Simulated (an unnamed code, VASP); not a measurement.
**Si2Mo in VASP and in the unnamed code**

INCAR

```
SYSTEM = Si2Mo
ALGO     = Normal         ! electronic algorithm
EDIFF    = 1E-8           ! SCF threshold, eV
ENCUT    = 400            ! plane-wave cutoff, eV
GGA      = PE             ! functional
GGA_COMPAT= .FALSE.      
ISIF     = 2              ! what is computed and relaxed
ISMEAR   = -1             ! smearing method
LASPH    = .TRUE.         ! aspherical terms in the spheres
LCHARG   = .FALSE.        ! write CHGCAR
LEFG     = .TRUE.       
LREAL    = .FALSE.        ! projectors in reciprocal space
LWAVE    = .FALSE.        ! write WAVECAR
NBANDS   = 18             ! bands
NELM     = 120            ! most SCF steps
PREC     = Accurate       ! precision mode
SIGMA    = 0.08           ! smearing width, eV
```

Contents of KPOINTS:

```
k-points
0
G
  16 16 16
  0 0 0
```

Contents of POSCAR:

```
Si2Mo
1.0
   -1.6000000000      1.6000000000      3.9305000000
    1.6000000000     -1.6000000000      3.9305000000
    1.6000000000      1.6000000000     -3.9305000000
Si Mo
2 1
Direct
    0.3330000000      0.3330000000      0.0000000000
    0.6670000000      0.6670000000      0.0000000000
    0.0000000000      0.0000000000      0.0000000000
```

Input for the unnamed code:

```yaml
crystal:
  lattice:
    - [-1.6, 1.6, 3.9305]
    - [1.6, -1.6, 3.9305]
    - [1.6, 1.6, -3.9305]
  atoms:
    - { symbol: Si, position: [0.333, 0.333, 0.0] }
    - { symbol: Si, position: [0.667, 0.667, 0.0] }
    - { symbol: Mo, position: [0.0, 0.0, 0.0] }
kpoints:
  mp_grid: { grid: [16, 16, 16] }
  band_path:
    path:
      - [0.0, 0.0, 0.0]
      - [0.0, 0.0, 0.5]
      - [0.25, 0.25, 0.25]
      - [0.0, 0.5, 0.0]
      - [0.0, 0.0, 0.0]
      - [0.5, 0.5, -0.5]
      - [0.2914270847, 0.7085729153, -0.2914270847]
      - [-0.2914270847, 0.2914270847, 0.2914270847]
      - [0.0, 0.0, 0.0]
    npoints: 14
scf:
  occupations: { method: fermi_dirac, width: 0.08 }
hamiltonian:
  xc: pbe
  pseudopotentials: { kind: paw }
output:
  forces: true
  stress: true
  eigenvalues: true
  efg: { contact_densities: true }
  populations: true
  bader: true
  dos: { projected: true, de: 0.2, e_range: [-14, 8] }
  write_density: true
  write_potential: true
  elf: true
  volumetric_format: npy
```

Alike in both runs: task electric field gradients; functional PBE; k mesh 16 × 16 × 16; occupations fermi-dirac, width 0.08 eV; no spin polarisation.

```csv
,VASP,unnamed code
version,VASP 6.6.1,unnamed code
potentials or method,"VASP PAW PBE potentials, release 64 (Si, Mo_sv)","PAW with the unnamed code's default frozen-core files, scalar-relativistic"
plane-wave cutoff (eV),400,420
valence electrons in the cell,22,22
```

```tsv
	VASP	unnamed code	unnamed code less VASP
pressure (GPa)	2.0	2.2	+0.23
traceless stress, the component that is largest in VASP (GPa)	-0.78	-0.77	+0.003
rms of the force components (eV/Å)	0.130	0.132	+0.0022
size of Vzz on the site where it differs most (V/Å²)	57.7	58.3	+0.60
```

Atom by atom the forces differ by 0.002 eV/Å (rms over components).

How long it took:

- unnamed code: 53 s of wall time on 1 thread of an Intel Xeon Platinum 8375C (Ice Lake), started by `dft run input.yaml --threads 1 --pin off --max-ram 3072MiB --backend cpu --events-out ev --progress --plain --runs-dir out`.

Each time is that of a single run on a shared host, so it is rough. A run may also have computed things that aren't shown. The unnamed code was a development build.
